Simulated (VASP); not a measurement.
# LaAl3N2: single point with PBE

The system is LaAl3N2.

```
La Al N
1.0
     2.90064   -5.71752    0.04383
     2.90064    5.71752    0.04383
    -0.14462    0.00000    5.38495
La Al N
1 3 2
Direct
  0.50000 0.50000 0.00000
  0.22129 0.77871 0.00000
  0.77871 0.22129 0.00000
  0.00000 0.00000 0.00000
  0.55053 0.44947 0.50000
  0.44947 0.55053 0.50000
```

The cell was generated, and may not be a known phase.

```
Program                : VASP 6.6.1
Task                   : single point
Functional             : PBE
Potentials or basis    : VASP PAW PBE potentials, release 64 (La, Al, N)
Cutoff                 : 600 eV
k mesh                 : 4 × 4 × 3
Occupations            : gaussian, width 0.2 eV
Spin                   : no spin polarisation
Dipole correction      : no
Further INCAR settings : ALGO = Normal; EDIFF = 1e-06; NBANDS = 24
```

| Quantity | Value |
| --- | --- |
| Pressure | 0.4 GPa |
| Largest force | 0.880 eV/Å |
| Band gap on the k mesh | zero (bands 15 and 16 overlap by 0.55 eV) |

Forces on the atoms (eV/Å):
```
La   0.000  0.000  0.000
Al   0.000  0.025  0.000
Al   0.000 -0.025  0.000
Al   0.000  0.000  0.000
N    0.000 -0.880  0.000
N    0.000  0.880  0.000
```

Stress tensor (GPa, compression positive):
```
-0.07  0.00  0.04
 0.00  0.99  0.00
 0.04  0.00  0.22
```

Levels at points of the mesh, in eV from the Fermi level:
| k point | band 13 | band 14 | band 15 | band 16 | band 17 | band 18 |
| --- | --- | --- | --- | --- | --- | --- |
| (0.00, 0.00, 0.00) | -1.75 | -0.56 | -0.06 | 0.38 | 1.20 | 1.56 |
| (0.50, 0.00, 0.00) | -1.67 | -0.79 | -0.74 | -0.16 | 1.37 | 1.39 |
| (0.50, 0.50, 0.00) | -1.20 | -1.05 | 0.25 | 0.39 | 0.78 | 1.11 |

Run time: 5.3 min on 1 thread of Intel(R) Xeon(R) Processor (Emerald Rapids), with other jobs on the host, peak memory 0.42 GiB.

Caveat: the k points lie up to 0.39 Å⁻¹ apart, too coarse for converged energies and pressures of a metal; the standard files for N, O and F lose accuracy on very short bonds; spin-orbit coupling is left out, which moves the levels of the heavy elements.
